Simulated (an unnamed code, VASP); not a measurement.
## Two plane-wave programs on Cs2CdSi

```
CELL_PARAMETERS angstrom
7.13224 0.00000 0.00000
0.00000 7.13224 0.00000
0.00000 0.00000 3.57035
ATOMIC_POSITIONS crystal
Cs 0.00000 0.50000 0.50000
Cs 0.50000 0.00000 0.50000
Cd 0.50000 0.50000 0.50000
Si 0.00000 0.00000 0.00000
```

Alike in both runs: functional PBE; k mesh 4 × 4 × 4; occupations gaussian, width 0.1 eV; no spin polarisation.

The unnamed code relaxed the structure, and its values are those at the end. VASP's run is a single point on that final structure, the one shown.

|  | VASP | unnamed code |
| --- | --- | --- |
| version | VASP 6.6.1 | unnamed code |
| potentials or method | VASP PAW PBE potentials, release 64 (Cs_sv, Cd, Si) | scalar-relativistic, plane waves, PAW |
| plane-wave cutoff (eV) | 520 | 420 |
| valence electrons in the cell | 34 | 42 |

|  | VASP | unnamed code | unnamed code less VASP |
| --- | --- | --- | --- |
| gap on the k mesh at the Fermi level (eV) | none | none | - |
| pressure (GPa) | 0.2 | 0.2 | -0.04 |

A gap of «none» marks a metal or a gap that the smearing closes. With one functional, cell and mesh, what is left measures potentials, basis and numerics. VASP's potentials hold 34 valence electrons a cell and the unnamed code's 42, so a difference there can come from the potentials and not from the codes.

The k mesh is coarse, so the values compare programs but aren't converged. Neither program's run includes spin-orbit coupling.

Run times:

|  | unnamed code | VASP |
| --- | --- | --- |
| wall time | 27 s | not given |
| run on | 1 thread | 1 core |
| processor | Arm Neoverse V2 | virtual AMD Turin |
| launch command | `dft run input.yaml --threads 1 --pin off --max-ram 2048MiB --backend cpu --events-out ev --progress --plain --runs-dir out` | `mpirun -np 1 vasp_std > vasp.out` |

Each run was timed once on a shared host, so it is rough. The unnamed code's time covers its whole relaxation, of 5 steps. The unnamed code was a development build.
